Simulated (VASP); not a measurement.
# PbS (Fm-3m) in VASP: a series of runs, part 2 of 2

VASP 6.6.1. The steps go on from the part before.

## Step 3: Relaxation of cell and atoms, PBE, target pressure 4 GPa, at which the enthalpy is minimised

The input, INCAR:

```
PREC     = Accurate       # precision mode
ENCUT    = 500            # plane-wave cutoff, eV
EDIFF    = 1E-7           # SCF threshold, eV
ISMEAR   = -1             # smearing method
SIGMA    = 0.01           # smearing width, eV
LREAL    = F              # projectors in reciprocal space
LASPH    = T              # aspherical terms in the spheres
NELM     = 120            # most SCF steps
ALGO     = Normal         # electronic algorithm
ISIF     = 3              # what is computed and relaxed
LWAVE    = F              # write WAVECAR
LCHARG   = F              # write CHGCAR
GGA      = PE             # functional
IBRION   = 2              # ionic algorithm
NSW      = 80             # ionic steps
EDIFFG   = -0.02          # ionic threshold
PSTRESS  = 40.0         
GGA_COMPAT= F            
NELMIN   = 4
```

The input, KPOINTS:

```
Automatic mesh
0
Gamma
  6 6 6
```

The input, POSCAR:

```
PbS
1.0
    4.1942040000      0.0000000000      0.0000000000
    2.0971020000      3.6322872127      0.0000000000
    2.0971020000      1.2107624042      3.4245532257
Pb S
1 1
Direct
    0.0000000000      0.0000000000      0.0000000000
    0.5000000000      0.5000000000      0.5000000000
```

Potentials or basis: VASP PAW PBE potentials, release 64 (Pb_d, S).

The run is started by

```
$ cat potpaw_PBE.64/Pb_d/POTCAR potpaw_PBE.64/S/POTCAR > POTCAR
$ mpirun -np 1 vasp_std > vasp.out
```

OUTCAR:

```text
PREC = Accurate
   ENCUT = 500
   EDIFF = 1E-7
   ISMEAR = -1
   LREAL = F
   LASPH = T
   NELM = 120
   ISIF = 3
   GGA = PE
   IBRION = 2
   NSW = 80
   EDIFFG = -0.02
   PSTRESS = 40.0
   NELMIN = 4

 ion  position               nearest neighbor table
   1  0.000  0.000  0.000-   2 2.97   2 2.97   2 2.97   2 2.97   2 2.97   2 2.97
   2  0.500  0.500  0.500-   1 2.97   1 2.97   1 2.97   1 2.97   1 2.97   1 2.97

  LATTYP: Found a face centered cubic cell.
 ALAT       =     5.9315001802

  Lattice vectors:

 A1 = (   4.1942040000,   0.0000000000,   0.0000000000)
 A2 = (   2.0971020000,   3.6322872127,   0.0000000000)
 A3 = (   2.0971020000,   1.2107624042,   3.4245532257)

Analysis of symmetry for initial positions (statically):
=====================================================================
 Subroutine PRICEL returns:
 Original cell was already a primitive cell.

 Routine SETGRP: Setting up the symmetry group for a
 face centered cubic supercell.

 Subroutine GETGRP returns: Found 48 space group operations
 (whereof 48 operations were pure point group operations)
 out of a pool of 48 trial point group operations.

The static configuration has the point symmetry O_h .

Analysis of symmetry for dynamics (positions and initial velocities):
=====================================================================
 Subroutine PRICEL returns:
 Original cell was already a primitive cell.

 Routine SETGRP: Setting up the symmetry group for a
 face centered cubic supercell.

 Subroutine GETGRP returns: Found 48 space group operations
 (whereof 48 operations were pure point group operations)
 out of a pool of 48 trial point group operations.

The dynamic configuration has the point symmetry O_h .

 Subroutine INISYM returns: Found 48 space group operations
[... 95 lines left out ...]
   ISYM   =      2    0-nonsym 1-usesym 2-fastsym
   POTIM  = 0.5000    time-step for ionic-motion
   TEBEG  =    0.0;   TEEND  =   0.0 temperature during run
   PSTRESS=   40.0 pullay stress
   NELECT =      20.0000    total number of electrons
   NUPDOWN=      -1.0000    fix difference up-down
   EMIN   =  10.00;   EMAX   =-10.00  energy-range for DOS
   EFERMI =   0.00;   METHOD = LEGACY
   ISMEAR =    -1;   SIGMA  =   0.01  broadening in eV -4-tet -1-fermi 0-gaus
   EFERMI_NEDOS =   21; number of points for ismear=-14 and -15
   IALGO  =     38    algorithm
   IMIX   =      4    mixing-type and parameters
     AMIX     =   0.40;   BMIX     =  1.00
     AMIX_MAG =   1.60;   BMIX_MAG =  1.00
  volume/ion in A,a.u.               =      26.09       176.04
  Fermi-wavevector in a.u.,A,eV,Ry     =   1.189251  2.247359 19.242971  1.414319
  Thomas-Fermi vector in A             =   2.325363
   LORBIT       =      0    0 simple, 1 ext, 2 COOP (PROOUT), +10 PAW based schemes
   GGA     = PE    functional components
   LHFCALC =     F    Hartree Fock is set to
   AEXX    =    0.0000 exact exchange contribution
   IVDW    =     0    specifies the selected vdW correction
   LEPSILON=     F    determine dielectric tensor
   LRPA    =     F    only Hartree local field effects (RPA)
 conjugate gradient relaxation of ions
 non-spin polarized calculation
  energy-cutoff  :      500.00
  volume of cell :       52.17
 maximum number of plane-waves:      1363
 NGX is ok and might be reduce to    32

--------------------------------------- Ionic step        1  -------------------------------------------

 number of electron      19.9999998 magnetization

 Free energy of the ion-electron system (eV)
  ---------------------------------------------------
  ext. energy  EPLUGINS =         0.00000000
  ---------------------------------------------------
  free energy    TOTEN  =        -8.75750055 eV

  energy without entropy =       -8.75750055  energy(sigma->0) =       -8.75750055

------------------------ aborting loop because EDIFF is reached ----------------------------------------

  FORCE on cell =-STRESS in cart. coord.  units (eV):
  Direction    XX          YY          ZZ          XY          YZ          ZX
  --------------------------------------------------------------------------------------
  -------------------------------------------------------------------------------------
  Total        0.6974284      0.6974284      0.6974284      0.0000000     -0.0000000      0.0000000
  in kB       21.4178833     21.4178833     21.4178833      0.0000000     -0.0000000      0.0000000
  external PRESSURE =     -18.5821167 kB  Pullay stress =      40.0000000 kB
[... 63 lines left out ...]
--------------------------------------- Ionic step        3  -------------------------------------------

 number of electron      19.9999996 magnetization

 Free energy of the ion-electron system (eV)
  ---------------------------------------------------
  ext. energy  EPLUGINS =         0.00000000
  ---------------------------------------------------
  free energy    TOTEN  =        -8.72978992 eV

  energy without entropy =       -8.72978989  energy(sigma->0) =       -8.72978991

 E-fermi :   6.3629     XC(G=0):  -9.8173

 val. band max:        6.2347138085   @ k =   0.5000   0.0000  -0.0000
 cond. band min:       6.4910933387   @ k =   0.5000   0.0000  -0.0000
 fundamental gap:      0.2563795302
 Fermi energy:         6.3628987359

 k-point     1 :       0.0000    0.0000    0.0000
  band No.  band energies     occupation
      1     -10.6710      2.00000
      2     -10.6710      2.00000
      3     -10.6710      2.00000
      4     -10.6554      2.00000
      5     -10.6554      2.00000
      6      -7.6600      2.00000
      7       0.2176      2.00000
      8       3.8815      2.00000
      9       3.8815      2.00000
     10       3.8815      2.00000
     11      11.4994      0.00000
     12      11.4994      0.00000
     13      11.4994      0.00000
     14      12.8562      0.00000
[... 286 lines left out ...]
  energy  without entropy=       -8.7297898948  energy(sigma->0) =       -8.72978991

  enthalpy is  TOTEN    =        -7.4636526508 eV   P V=        1.2661372717

 reached required accuracy - stopping structural energy minimisation
```

CONTCAR:

```text
PbS
   1.00000000000000
     4.1547872873684115    0.0000000000000000    0.0000000000000000
     2.0773936436842058    3.5981513382279342   -0.0000000000003830
     2.0773936436842058    1.1993837793759303    3.3923696146046058
  Pb              S
     1     1
Direct
     0.0000000000000000    0.0000000000000000    1.0000000000000000
     0.5000000000000000    0.5000000000000000    0.5000000000000000

  0.00000000E+00  0.00000000E+00  0.00000000E+00
  0.00000000E+00  0.00000000E+00  0.00000000E+00
```

Run time: 28 s. Hardware: 1 thread of Intel Xeon 8259CL, shared host; peak memory 0.19 GiB.

Results:

```
Free energy                                                : -8.7298 eV
Relaxed volume                                             : 25.36 Å³/atom
Relaxed cell                                               : a = 4.155 Å, b = 4.155 Å, c = 4.155 Å, α = 60.00°, β = 60.00°, γ = 60.00°
Space group after relaxing (to 0.1 Å)                      : Fm-3m (No. 225)
Energy change on relaxing (the run minimises the enthalpy) : +13.9 meV/atom
Ionic steps                                                : 3
Pressure after relaxing                                    : 4.0 GPa
Band gap on the k mesh                                     : 0.26 eV
```

Step by step:
```tsv
step	energy change (eV)	largest force (eV/Å)	pressure (GPa)	volume (Å³)
1	0.0000	0.0000	2.14	52.17
2	0.0503	0.0000	5.13	49.92
3	0.0277	0.0000	4.00	50.71
```

Final structure:
```yaml
crystal:
  lattice:
    - [4.15479, 0.00000, 0.00000]
    - [2.07739, 3.59815, 0.00000]
    - [2.07739, 1.19938, 3.39237]
  atoms:
    - { symbol: Pb, position: [0.00000, 0.00000, 0.00000] }
    - { symbol: S, position: [0.50000, 0.50000, 0.50000] }
```

Levels at points of the mesh, in eV from the valence-band top:
```csv
k point,band 7,band 8,band 9,band 10,band 11,band 12,band 13,band 14
"(0.00, 0.00, 0.00)",-6.02,-2.35,-2.35,-2.35,5.26,5.26,5.26,6.62
"(0.50, 0.00, 0.00)",-9.05,-1.94,-1.94,0.00,0.26,1.87,1.87,8.66
"(0.50, 0.50, 0.00)",-7.28,-5.48,-3.67,-3.67,3.70,5.64,5.76,5.76
```

Caveat: the cell is relaxed towards a set pressure, so the run minimises the enthalpy, not the energy; spin-orbit coupling is left out, which moves the levels of the heavy elements. A k mesh can miss the band edges.

## Step 4: Relaxation of cell and atoms, PBE, target pressure 6 GPa, at which the enthalpy is minimised

The input, INCAR:

```
SYSTEM = PbS
  ALGO = Normal
  EDIFF = 1E-7
  EDIFFG = -0.02
  ENCUT = 500
  GGA = PE
  GGA_COMPAT = .False.
  IBRION = 2
  ISIF = 3
  ISMEAR = -1
  LASPH = .True.
  LCHARG = .False.
  LREAL = .False.
  LWAVE = .False.
  NELM = 120
  NELMIN = 4
  NSW = 80
  PREC = Accurate
  PSTRESS = 60.0
  SIGMA = 0.01
```

The input, KPOINTS:

```
k-points
0
Gamma
  6 6 6
  0 0 0
```

POSCAR is that of step 3.

The run is started by

```
$ cat potpaw_PBE.64/Pb_d/POTCAR potpaw_PBE.64/S/POTCAR > POTCAR
$ mpirun -np 1 vasp_std > vasp.out
```

It took 29 s on 1 thread of Intel Xeon 8259CL, shared host; peak memory 0.19 GiB.

Results (log left out):

```yaml
Free_energy: -8.6877 eV
Relaxed_volume: 24.68 Å³/atom
Relaxed_cell: a = 4.117 Å, b = 4.117 Å, c = 4.117 Å, α = 60.00°, β = 60.00°, γ = 60.00°
Space_group_after_relaxing_to_0.1_Å: Fm-3m (No. 225)
Energy_change_on_relaxing_the_run_minimises_the_enthalpy: +34.9 meV/atom
Ionic_steps: 3
Pressure_after_relaxing: 6.0 GPa
Band_gap_on_the_k_mesh: 0.14 eV
```

Step by step:
```
step  energy change (eV)  largest force (eV/Å)  pressure (GPa)  volume (Å³)
   1              0.0000                0.0000            2.14        52.17
   2              0.1523                0.0000            8.64        47.57
   3              0.0698                0.0000            6.00        49.36
```

Final structure:
```
CELL_PARAMETERS angstrom
4.11739 0.00000 0.00000
2.05870 3.56577 0.00000
2.05870 1.18859 3.36184
ATOMIC_POSITIONS crystal
Pb 0.00000 0.00000 0.00000
S 0.50000 0.50000 0.50000
```

Levels at points of the mesh, in eV from the valence-band top:
| k point | band 6 | band 7 | band 8 | band 9 | band 10 | band 11 | band 12 | band 13 | band 14 |
| --- | --- | --- | --- | --- | --- | --- | --- | --- | --- |
| (0.00, 0.00, 0.00) | -14.19 | -6.00 | -2.53 | -2.53 | -2.53 | 5.31 | 5.31 | 5.31 | 6.51 |
| (0.50, 0.00, 0.00) | -12.81 | -9.27 | -2.09 | -2.09 | 0.00 | 0.14 | 1.76 | 1.76 | 8.66 |
| (0.50, 0.50, 0.00) | -12.27 | -7.36 | -5.77 | -3.89 | -3.89 | 3.54 | 5.69 | 5.83 | 5.83 |

Caveat: the cell is relaxed towards a set pressure, so the run minimises the enthalpy, not the energy; spin-orbit coupling is left out, which moves the levels of the heavy elements. A k mesh can miss the band edges.

## Step 5: Relaxation of cell and atoms, PBE, target pressure 8 GPa, at which the enthalpy is minimised

Edit INCAR of step 4 so:

```diff
@@ -18,3 +18,3 @@
   PREC = Accurate
-  PSTRESS = 60.0
+  PSTRESS = 80.0
   SIGMA = 0.01
```

KPOINTS is that of step 4.

POSCAR is that of step 4.

The run is started by

```
$ cat potpaw_PBE.64/Pb_d/POTCAR potpaw_PBE.64/S/POTCAR > POTCAR
$ mpirun -np 1 vasp_std > vasp.out
```

Run time: 26 s. Hardware: 1 thread of Intel Xeon 8259CL, shared host; peak memory 0.19 GiB.

It converged, with:

```yaml
Free_energy: -8.6296 eV
Relaxed_volume: 24.02 Å³/atom
Relaxed_cell: a = 4.080 Å, b = 4.080 Å, c = 4.080 Å, α = 60.00°, β = 60.00°, γ = 60.00°
Space_group_after_relaxing_to_0.1_Å: Fm-3m (No. 225)
Energy_change_on_relaxing_the_run_minimises_the_enthalpy: +63.9 meV/atom
Ionic_steps: 3
Pressure_after_relaxing: 8.1 GPa
Band_gap_on_the_k_mesh: 0.02 eV
```

Step by step:
```
step  energy change (eV)  largest force (eV/Å)  pressure (GPa)  volume (Å³)
   1              0.0000                0.0000            2.14        52.17
   2              0.3051                0.0000           13.19        45.30
   3              0.1279                0.0000            8.08        48.04
```

Final structure:
```cif
data_structure
_symmetry_space_group_name_H-M 'P 1'
_symmetry_Int_Tables_number 1
_cell_length_a 4.0804
_cell_length_b 4.0804
_cell_length_c 4.0804
_cell_angle_alpha 60.000
_cell_angle_beta 60.000
_cell_angle_gamma 60.000
_cell_volume 48.04
loop_
_atom_site_label
_atom_site_type_symbol
_atom_site_fract_x
_atom_site_fract_y
_atom_site_fract_z
_atom_site_occupancy
Pb1 Pb 0.00000 0.00000 0.00000 1
S1 S 0.50000 0.50000 0.50000 1
```

Levels at points of the mesh, in eV from the valence-band top:
```tsv
k point	band 6	band 7	band 8	band 9	band 10	band 11	band 12	band 13	band 14
(0.00, 0.00, 0.00)	-14.50	-5.99	-2.72	-2.72	-2.72	5.35	5.35	5.35	6.39
(0.50, 0.00, 0.00)	-13.05	-9.49	-2.26	-2.26	0.00	0.02	1.65	1.65	8.64
(0.50, 0.50, 0.00)	-12.45	-7.45	-6.06	-4.13	-4.13	3.37	5.74	5.89	5.89
```

Caveat: the cell is relaxed towards a set pressure, so the run minimises the enthalpy, not the energy; spin-orbit coupling is left out, which moves the levels of the heavy elements. A k mesh can miss the band edges.

## Step 6: Overview

```csv
cell,gap on the mesh (eV),pressure (GPa)
relaxed to 2 GPa,0.38,1.9
relaxed to 4 GPa,0.26,4.0
relaxed to 6 GPa,0.14,6.0
relaxed to 8 GPa,0.02,8.1
```

Alike in all rows: task relaxation of cell and atoms; level PBE; potentials or basis VASP PAW PBE potentials, release 64 (Pb_d, S); no spin polarisation; k mesh 6 × 6 × 6; cutoff (eV) 500; smearing fermi-dirac 0.01 eV.

Caveats: the cell is relaxed towards a set pressure, so the run minimises the enthalpy, not the energy; spin-orbit coupling is left out, which moves the levels of the heavy elements.

Total energies depend on the potentials used, so only differences within one code and one set of settings carry meaning.
